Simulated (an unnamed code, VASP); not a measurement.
One calculation of La, two programs

```
La
1.0
    -2.13790    2.13790    2.13790
     2.13790   -2.13790    2.13790
     2.13790    2.13790   -2.13790
La
1
Cartesian
  0.0000 0.0000 0.0000
```

Alike in both runs: task single point; functional r2SCAN50; k mesh 6 × 6 × 6; occupations gaussian, width 0.025 eV; no spin polarisation.

|  | VASP | unnamed code |
| --- | --- | --- |
| version | VASP 6.6.1 | unnamed code |
| potentials or method | VASP PAW PBE potentials, release 64 (La) | SSSP precision PAW |
| plane-wave cutoff (eV) | 520 | 544 |
| valence electrons in the cell | 11 | 11 |

|  | VASP | unnamed code | unnamed code less VASP |
| --- | --- | --- | --- |
| gap on the k mesh at the Fermi level (eV) | none | none | - |
| pressure (GPa) | 1.3 | 1.6 | +0.24 |

VASP's potentials were made for PBE, not for r2SCAN50. A gap of «none» marks a metal or a gap that the smearing closes. With one functional, cell and mesh, what is left measures potentials, basis and numerics.

Spin-orbit coupling is off throughout. Noted on the unnamed code's run: the magnetic or orbital state may not be the lowest.

Run times:

|  | VASP | unnamed code |
| --- | --- | --- |
| wall time | not given | 30 s |
| run on | 1 core | 1 thread |
| processor | Intel Xeon 8259CL | AMD EPYC 9B45 (Zen 5) |
| launch command | `mpirun -np 1 vasp_std > vasp.out` | `dft run input.yaml --threads 1 --pin off --max-ram 2560MiB --backend cpu --events-out ev --progress --plain --runs-dir out` |

Each run was timed once on a shared host, so it is rough. A time includes anything else that the run computed. The unnamed code was a development build.
